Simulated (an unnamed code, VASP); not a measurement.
Ga2HN2 in VASP and in the unnamed code

```
CELL_PARAMETERS angstrom
6.41315 0.00000 0.00000
-3.20657 5.55395 0.00000
0.00000 0.00000 18.00000
ATOMIC_POSITIONS crystal
Ga 0.16667 0.33333 0.22222
Ga 0.16667 0.83333 0.22222
Ga 0.66667 0.33333 0.22222
Ga 0.66667 0.83333 0.22222
N 0.33333 0.16667 0.22222
N 0.33333 0.66667 0.22222
N 0.83333 0.16667 0.22222
N 0.83333 0.66667 0.22222
H 0.92425 0.92425 0.30056
H 0.57575 0.57575 0.30056
```

Alike in both runs: task single point; functional PBE; dispersion D3(BJ); k mesh 6 × 6 × 1; occupations gaussian, width 0.05 eV; no spin polarisation.

```csv
,VASP,unnamed code
version,VASP 6.6.1,unnamed code
potentials or method,"VASP PAW PBE potentials, release 64 (Ga_d, N, H)","scalar-relativistic, plane waves, PAW"
plane-wave cutoff (eV),520,420
valence electrons in the cell,74,74
```

```csv
,VASP,unnamed code,unnamed code less VASP
gap on the k mesh at the Fermi level (eV),none,none,-
rms of the force components (eV/Å),0.405,0.404,-0.0017
```

Atom by atom the forces differ by 0.002 eV/Å (rms over components). A gap of «none» marks a metal or a gap that the smearing closes. The unnamed code's warnings: structure snapped to symmetry.

Cost of the runs:

|  | VASP | unnamed code |
| --- | --- | --- |
| wall time | not given | 24 s |
| run on | 1 core | 1 thread |
| processor | virtual AMD Turin | Intel Xeon 6975P-C (Granite Rapids) |
| launch command | `mpirun -np 1 vasp_std > vasp.out` | `dft run input.yaml --threads 1 --pin off --max-ram 3072MiB --backend cpu --events-out ev --progress --plain --runs-dir out` |

Each run was timed once on a shared host, so it is rough. A run may also have computed things that aren't shown. The unnamed code was a development build.
